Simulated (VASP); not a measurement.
Ba2Cr2S3 (a cell with a defect), 7 atoms in the cell. The cell holds a defect, 7 atoms: a = 4.251 Å, b = 4.793 Å, c = 9.406 Å, α = 90.05°, β = 90.07°, γ = 89.98°. 

- Program: VASP 6.6.1
- Task: single point
- Functional: PBE
- Potentials or basis: VASP PAW PBE potentials, release 64 (Ba_sv, Cr_pv, S)
- Cutoff: 520 eV
- k mesh: 4 × 4 × 2, shifted
- Occupations: fermi-dirac, width 0.1 eV
- Spin: collinear spin, ferromagnetic start
- Starting moments: [0.0, 0.0, 3.0, 3.0, 0.0, 0.0, 0.0] μB
- Hubbard terms: Cr d U = 5.88 eV
- Dipole correction: no
- Further INCAR settings: ALGO = Fast; EDIFF = 1e-07; NBANDS = 44; ISYM = 0

Potentials or basis: VASP PAW PBE potentials, release 64 (Ba_sv, Cr_pv, S).

The run is started by

```sh
$ cat potpaw_PBE.64/Ba_sv/POTCAR potpaw_PBE.64/Cr_pv/POTCAR potpaw_PBE.64/S/POTCAR > POTCAR
$ mpirun -np 1 vasp_std > vasp.out
```

Hardware: 1 thread of AMD EPYC 9R45 96-Core Processor (Zen 5), with other jobs on the host.

How long does it take, and how much memory?

Run time: 4.7 min on 1 thread of AMD EPYC 9R45 96-Core Processor (Zen 5), on a shared host, peak memory 0.43 GiB. Counts: scf iterations 25, k points 16.
